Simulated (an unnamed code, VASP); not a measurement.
## Be3CdO4: VASP beside the unnamed code

The input INCAR:

```
PREC = Accurate
ENCUT = 600
EDIFF = 1E-7
ISMEAR = 0
SIGMA = 0.15
LREAL = False
LASPH = True
NELM = 120
ALGO = Normal
ISIF = 3
LWAVE = False
LCHARG = False
GGA = PE
IBRION = 2
NSW = 36
EDIFFG = -0.08
GGA_COMPAT = False
NELMIN = 4
```

KPOINTS

```
regular mesh
0
Gamma
  3 3 3
```

File POSCAR:

```
Be3CdO4
1.0
    4.7814191900      0.0000000000      0.0000000000
    0.0000000000      4.7814191900      0.0000000000
    0.0000000000      0.0000000000      4.7814191900
Be Cd O
3 1 4
Direct
    0.0000000000      0.0000000000      0.5000000000
    0.0000000000      0.5000000000      0.0000000000
    0.5000000000      0.0000000000      0.0000000000
    0.0000000000      0.0000000000      0.0000000000
    0.2090020000      0.2090020000      0.2090020000
    0.2090020000      0.7909980000      0.7909980000
    0.7909980000      0.2090020000      0.7909980000
    0.7909980000      0.7909980000      0.2090020000
```

Input for the unnamed code:

```yaml
crystal:
  lattice:
    - [4.78141919, 0.0, 0.0]
    - [0.0, 4.78141919, 0.0]
    - [0.0, 0.0, 4.78141919]
  atoms:
    - { symbol: Be, position: [0.0, 0.0, 0.5] }
    - { symbol: Be, position: [0.0, 0.5, 0.0] }
    - { symbol: Be, position: [0.5, 0.0, 0.0] }
    - { symbol: Cd, position: [0.0, 0.0, 0.0] }
    - { symbol: O, position: [0.209002, 0.209002, 0.209002] }
    - { symbol: O, position: [0.209002, 0.790998, 0.790998] }
    - { symbol: O, position: [0.790998, 0.209002, 0.790998] }
    - { symbol: O, position: [0.790998, 0.790998, 0.209002] }
basis:
  ecutwfc: 420
kpoints:
  mp_grid: { grid: [3, 3, 3] }
hamiltonian:
  xc: pbe
scf:
  occupations: { method: gaussian, width: 0.15 }
  lower_state_search: "off"
output:
  forces: true
  stress: true
  eigenvalues: true
relax:
  adjacent_minimum: "off"
  f_tol: 0.08
  max_steps: 16
  cell: { stress_tol: 0.8 }
```

Change from the starting cell: species swapped into the Li3VS4 type (P-43m, No. 215).

Alike in both runs: task relaxation of cell and atoms; functional PBE; k mesh 3 × 3 × 3; occupations gaussian, width 0.15 eV; no spin polarisation.

|  | VASP | unnamed code |
| --- | --- | --- |
| version | VASP 6.6.1 | unnamed code |
| potentials or method | VASP PAW PBE potentials, release 64 (Be, Cd, O), cutoff 600 eV | scalar-relativistic, plane waves, PAW |
| valence electrons in the cell | 42 | 50 |

```tsv
	VASP	unnamed code	unnamed code less VASP
gap on the k mesh at the Fermi level, each at its own relaxed structure (eV)	2.02	2.00	-0.016
relaxed volume (Å³/atom)	11.61	11.73	+0.123
relaxed cell length with the largest relative difference (Å)	4.529	4.545	+0.0159
```

VASP's potentials hold 42 valence electrons a cell and the unnamed code's 50, so a difference there can come from the potentials and not from the codes.

The k mesh is coarse, so the values compare programs but aren't converged. Noted on VASP's run: the volume moved by over 15 %.

How long it took:

- unnamed code: 5.5 s of wall time on 1 thread of an Intel Xeon 6975P-C (Granite Rapids), started by `dft run input.yaml --threads 1 --pin off --max-ram 2560MiB --backend cpu --events-out ev --progress --plain --runs-dir out`.

Each run was timed once on a host shared with other jobs, which can slow it. The unnamed code's time covers its whole relaxation, of 6 steps. The unnamed code was a development build. These times show the scale of the cost.
